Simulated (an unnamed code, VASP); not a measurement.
**Two plane-wave programs on CuI**

```xyz
4
Lattice="3.6827 -3.6609 0.0000 3.6827 3.6609 0.0000 0.0000 0.0000 4.2488" Properties=species:S:1:pos:R:3 pbc="T T T"
I     3.6827    1.9772    1.0622
I     3.6827   -1.9772    3.1866
Cu    3.6827   -0.5825    1.0622
Cu    3.6827    0.5825    3.1866
```

Alike in both runs: task single point; functional PBE; k mesh 5 × 5 × 6; occupations fermi-dirac, width 0.05 eV; no spin polarisation.

|  | VASP | unnamed code |
| --- | --- | --- |
| version | VASP 6.6.1 | unnamed code |
| potentials or method | VASP PAW PBE potentials, release 64 (I, Cu) | unnamed-code PAW |
| plane-wave cutoff (eV) | 520 | 420 |
| valence electrons in the cell | 36 | 72 |

```tsv
	VASP	unnamed code	unnamed code less VASP
gap on the k mesh at the Fermi level (eV)	1.08	1.07	-0.013
least direct gap on the mesh (eV)	1.08	1.07	-0.013
pressure (GPa)	3.4	3.2	-0.13
traceless stress, the component that is largest in VASP (GPa)	-2.05	-1.99	+0.065
rms of the force components (eV/Å)	0.227	0.221	-0.0059
```

Atom by atom the forces differ by 0.007 eV/Å (rms over components). The functional is the same, so the differences come from potentials, cutoffs and numerics. VASP's potentials hold 36 valence electrons a cell and the unnamed code's 72, so a difference there can come from the potentials and not from the codes.

Neither program's run includes spin-orbit coupling. Noted on the unnamed code's run: odd divisions of the mesh miss points on the zone boundary, where band edges often lie, so the gap on the mesh can be too wide.

Run times:

|  | VASP | unnamed code |
| --- | --- | --- |
| wall time | not given | 5.7 s |
| run on | 1 core | 2 threads |
| processor | Intel Xeon 6975P-C (Granite Rapids) | Arm Neoverse V1 |
| launch command | `mpirun -np 1 vasp_std > vasp.out` | `dft run input.yaml --threads 2 --pin off --max-ram 5120MiB --backend cpu --events-out ev --progress --plain --runs-dir out` |

Each run was timed once on a host shared with other jobs, which can slow it. A run may also have computed things that aren't shown. The unnamed code was a development build. These times show the scale of the cost.
